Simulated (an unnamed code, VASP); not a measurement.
**Two plane-wave programs on Cu**

File INCAR:

```
SYSTEM = Cu
PREC     = Accurate       ! precision mode
ENCUT    = 520            ! plane-wave cutoff, eV
EDIFF    = 1E-6           ! SCF threshold, eV
ISMEAR   = 0              ! smearing method
SIGMA    = 0.15           ! smearing width, eV
LREAL    = .FALSE.        ! projectors in reciprocal space
LASPH    = .TRUE.         ! aspherical terms in the spheres
NELM     = 100            ! most SCF steps
ALGO     = Fast           ! electronic algorithm
ISIF     = 2              ! what is computed and relaxed
LWAVE    = .FALSE.        ! write WAVECAR
LCHARG   = .FALSE.        ! write CHGCAR
GGA      = CA             ! functional
NBANDS   = 18             ! bands
```

Contents of KPOINTS:

```
regular mesh
0
G
  20 20 18
  0 0 0
```

Contents of POSCAR:

```
Cu
1.0
    1.1988715060     -3.9071941049      0.0000000000
    1.1988715060      3.9071941049      0.0000000000
    0.0000000000      0.0000000000      2.4356971987
Cu
2
Direct
    0.1337548427      0.8662451573      0.1596767857
    0.8662451573      0.1337548427      0.8403232143
```

Input for the unnamed code:

```yaml
crystal:
  lattice:
    - [1.198871506, -3.9071941049, 0.0]
    - [1.198871506, 3.9071941049, 0.0]
    - [0.0, 0.0, 2.4356971987]
  atoms:
    - { symbol: Cu, position: [0.1337548427, 0.8662451573, 0.1596767857] }
    - { symbol: Cu, position: [0.8662451573, 0.1337548427, 0.8403232143] }
basis:
  ecutwfc: 520.0
kpoints:
  mp_grid: { grid: [20, 20, 18] }
hamiltonian:
  xc: lda
  pseudopotentials: { kind: paw, paw: { folder: soft_1 } }
scf:
  occupations: { method: gaussian, width: 0.15 }
output:
  forces: true
  stress: true
  eigenvalues: true
```

Change from the starting cell: mode 4 frozen in at +0.000 Å and mode 5 at -0.220 Å (largest displacements).

Alike in both runs: task single point; functional LDA; k mesh 20 × 20 × 18; occupations gaussian, width 0.15 eV; no spin polarisation.

```csv
,VASP,unnamed code
version,VASP 6.6.1,unnamed code
potentials or method,"VASP PAW LDA potentials, release 64 (Cu)","scalar-relativistic, plane waves, PAW"
plane-wave cutoff (eV),520,520
valence electrons in the cell,22,38
```

```csv
,VASP,unnamed code,unnamed code less VASP
gap on the k mesh at the Fermi level (eV),none,none,-
pressure (GPa),7.1,6.4,-0.71
"traceless stress, the component that is largest in VASP (GPa)",10.79,10.68,-0.113
rms of the force components (eV/Å),0.699,0.694,-0.0053
```

The unnamed code warns that its potentials were made for another functional, while VASP's fit it. LDA's correlation is that of Perdew and Zunger in VASP and of Perdew and Wang (1992) in the unnamed code. Atom by atom the forces differ by 0.007 eV/Å (rms over components). A gap of «none» marks a metal or a gap that the smearing closes. VASP's potentials hold 22 valence electrons a cell and the unnamed code's 38, so a difference there can come from the potentials and not from the codes.

Time and hardware:

- unnamed code: 80 s of wall time on 2 threads of an Arm Neoverse N1, started by `dft run input.yaml --threads 2 --pin off --max-ram 4096MiB --backend cpu --events-out ev --progress --plain --runs-dir out`.

Each time is that of a single run on a shared host, so it is rough. A time includes anything else that the run computed. The unnamed code was a development build.
